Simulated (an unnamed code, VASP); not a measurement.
## InCu3O3: VASP beside the unnamed code

Contents of INCAR:

```
SYSTEM = InCu3O3
ALGO = Normal ; EDIFF = 1E-6
ENCUT = 600 ; GGA = PE
GGA_COMPAT = .False. ; ISIF = 2
ISMEAR = 0 ; ISPIN = 2
LASPH = .True. ; LCHARG = .True.
LELF = .True. ; LMAXMIX = 4
LORBIT = 11 ; LREAL = .False.
LVHAR = .True. ; LWAVE = .False.
MAGMOM = 0 1 1 1 0 0 0 ; NBANDS = 45
NELM = 200 ; PREC = Accurate
SIGMA = 0.1
```

File KPOINTS:

```
k-points
0
Gamma
  4 4 4
  0 0 0
```

The input POSCAR:

```
InCu3O3
1.0
    3.9903578757      0.0000000000      0.0000000000
    0.0000000000      3.9903578757      0.0000000000
    0.0000000000      0.0000000000      5.7902265603
In Cu O
1 3 3
Direct
    0.5000000000      0.5000000000      0.9548940091
    0.0000000000      0.5000000000      0.5028782144
    0.5000000000      0.0000000000      0.5028782144
    0.0000000000      0.0000000000      0.1947722145
    0.0000000000      0.5000000000      0.1008573075
    0.5000000000      0.0000000000      0.1008573075
    0.5000000000      0.5000000000      0.5765965925
```

Input for the unnamed code:

```yaml
crystal:
  lattice:
    - [3.9903578757, 0.0, 0.0]
    - [0.0, 3.9903578757, 0.0]
    - [0.0, 0.0, 5.7902265603]
  atoms:
    - { symbol: In, position: [0.5, 0.5, 0.9548940091] }
    - { symbol: Cu, position: [0.0, 0.5, 0.5028782144], spin: 1.0 }
    - { symbol: Cu, position: [0.5, 0.0, 0.5028782144], spin: 1.0 }
    - { symbol: Cu, position: [0.0, 0.0, 0.1947722145], spin: 1.0 }
    - { symbol: O, position: [0.0, 0.5, 0.1008573075] }
    - { symbol: O, position: [0.5, 0.0, 0.1008573075] }
    - { symbol: O, position: [0.5, 0.5, 0.5765965925] }
basis:
  ecutwfc: 420
kpoints:
  mp_grid: { grid: [4, 4, 4] }
hamiltonian:
  xc: pbe
scf:
  occupations: { method: gaussian, width: 0.1 }
  lower_state_search: "off"
output:
  forces: true
  stress: true
  eigenvalues: true
  populations: true
magnetization:
  spin_polarized: true
```

Alike in both runs: task single point; functional PBE; k mesh 4 × 4 × 4; occupations gaussian, width 0.1 eV; collinear spin.

|  | VASP | unnamed code |
| --- | --- | --- |
| version | VASP 6.6.1 | unnamed code |
| potentials or method | VASP PAW PBE potentials, release 64 (In_d, Cu, O) | scalar-relativistic, plane waves, PAW |
| plane-wave cutoff (eV) | 600 | 420 |
| valence electrons in the cell | 64 | 88 |

```tsv
	VASP	unnamed code	unnamed code less VASP
gap on the k mesh at the Fermi level (eV)	none	none	-
pressure (GPa)	-0.2	-0.5	-0.31
traceless stress, the component that is largest in VASP (GPa)	0.07	0.40	+0.322
rms of the force components (eV/Å)	0.019	0.019	-0.0006
net moment per atom (μB)	0.05	0.05	+0.001
size of the moment on the site where the two differ most (μB)	0.20	0.21	+0.006
```

Site moments also hang on the region over which each program counts them. Atom by atom the forces differ by 0.005 eV/Å (rms over components). A gap of «none» marks a metal or a gap that the smearing closes. The functional is the same, so the differences come from potentials, cutoffs and numerics. VASP's potentials hold 64 valence electrons a cell and the unnamed code's 88, so a difference there can come from the potentials and not from the codes.

The k mesh is coarse, so the values compare programs but aren't converged.

How long it took:

- unnamed code: 33 s of wall time on 1 thread of an Intel Xeon Platinum 8259CL (Skylake/Cascade Lake), started by `dft run input.yaml --threads 1 --pin off --max-ram 2560MiB --backend cpu --events-out ev --progress --plain --runs-dir out`.

Each time is that of a single run on a shared host, so it is rough. A run may also have computed things that aren't shown. The unnamed code was a development build. These times show the scale of the cost.
